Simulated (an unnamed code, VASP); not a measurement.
## ScPd in VASP and in the unnamed code

The input INCAR:

```
ALGO = Normal
EDIFF = 1E-8
ENCUT = 470
GGA = CA
GGA_COMPAT = False
ISIF = 2
ISMEAR = -1
LASPH = True
LCHARG = False
LEFG = True
LREAL = False
LWAVE = False
NBANDS = 22
NELM = 120
PREC = Accurate
SIGMA = 0.05
```

Contents of KPOINTS:

```
k-points
0
Gamma
  9 9 9
```

POSCAR

```
ScPd
1.0
    3.2830000000      0.0000000000      0.0000000000
    0.0000000000      3.2830000000      0.0000000000
    0.0000000000      0.0000000000      3.2830000000
Sc Pd
1 1
Direct
    0.4400000000      0.4400000000      0.4400000000
    0.0600000000      0.0600000000      0.0600000000
```

Input for the unnamed code:

```yaml
crystal:
  lattice:
    - [3.283, 0.0, 0.0]
    - [0.0, 3.283, 0.0]
    - [0.0, 0.0, 3.283]
  atoms:
    - { symbol: Sc, position: [0.44, 0.44, 0.44] }
    - { symbol: Pd, position: [0.06, 0.06, 0.06] }
kpoints:
  mp_grid: { grid: [9, 9, 9] }
scf:
  occupations: { method: fermi_dirac, width: 0.05 }
hamiltonian:
  xc: lda
  pseudopotentials: { kind: paw }
output:
  forces: true
  stress: true
  eigenvalues: true
  efg: { contact_densities: true }
  populations: true
```

Change from the starting cell: shortest bond scaled by 0.76, PAW files.

Alike in both runs: task electric field gradients; functional LDA; k mesh 9 × 9 × 9; occupations fermi-dirac, width 0.05 eV; no spin polarisation.

|  | VASP | unnamed code |
| --- | --- | --- |
| version | VASP 6.6.1 | unnamed code |
| potentials or method | VASP PAW LDA potentials, release 64 (Sc_sv, Pd_sv_GW) | PAW with the unnamed code's default frozen-core files, scalar-relativistic |
| plane-wave cutoff (eV) | 470 | 420 |
| valence electrons in the cell | 29 | 29 |

|  | VASP | unnamed code | unnamed code less VASP |
| --- | --- | --- | --- |
| rms of the force components (eV/Å) | 2.494 | 2.378 | -0.1165 |
| size of Vzz on the site where it differs most (V/Å²) | 117.3 | 119.6 | +2.28 |

LDA's correlation is that of Perdew and Zunger in VASP and of Perdew and Wang (1992) in the unnamed code. Atom by atom the forces differ by 0.116 eV/Å (rms over components).

How long it took:

- unnamed code: 4.9 s of wall time on 1 thread of an Intel Xeon Platinum 8488C (Sapphire Rapids), started by `dft run input.yaml --threads 1 --pin off --max-ram 2048MiB --backend cpu --events-out ev --progress --plain --runs-dir out`.

Each time is that of a single run on a host shared with other jobs, which can slow it. A run may also have computed things that aren't shown. The unnamed code was a development build.
